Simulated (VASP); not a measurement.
A run of VASP 6.6.1 is set up as follows.

File INCAR:

```
  PREC = Accurate
  ENCUT = 520
  EDIFF = 1E-6
  ISMEAR = 0
  SIGMA = 0.05
  LREAL = F
  LASPH = T
  NELM = 120
  ALGO = Normal
  ISIF = 2
  LWAVE = F
  LCHARG = F
  LDIPOL = T
  IDIPOL = 3
  DIPOL = 0.5 0.5 0.409
  GGA = PE
  IVDW = 12
  NBANDS = 16
  GGA_COMPAT = F
  NELMDL = -8
```

Contents of KPOINTS:

```
regular mesh
0
Gamma
  9 9 1
```

File POSCAR:

```
MgO
1.0
    3.2945171183      0.0000000000      0.0000000000
   -1.6472585592      2.8531355176      0.0000000000
    0.0000000000      0.0000000000     17.5000000000
Mg O
2 2
Direct
    0.3333333333      0.6666666667      0.2571428571
    0.8888888889      0.1111111111      0.5600000000
    0.6666666667      0.3333333333      0.2571428571
    0.5555555556      0.4444444444      0.5600000000
```

Potentials or basis: VASP PAW PBE potentials, release 64 (Mg, O).

The run is started by

```sh
$ cat potpaw_PBE.64/Mg/POTCAR potpaw_PBE.64/O/POTCAR > POTCAR
$ mpirun -np 1 vasp_std > vasp.out
```

Question: Estimate the dispersion energy per atom.

Answer: -0.091 eV.

Question: What does it give for the band gap on the k mesh?

Answer: 3.08 eV (least direct gap 3.42 eV).

Question: What does it give for the largest force?

Answer: 0.031 eV/Å.

Forces in eV/Å, atoms in the order of the input:
```
Mg   0.001  0.000  0.031
Mg  -0.001  0.000 -0.031
O    0.001 -0.001  0.003
O   -0.001  0.001 -0.003
```

Caveat: the cell differs from its parent crystal (layers slid over each other).

Time and hardware: the PBE+D3(BJ) single point behind this (4 atoms in its input) took 2.6 min of wall time on one MPI rank of Intel Xeon (Emerald Rapids). The host was shared, so the time is rough.
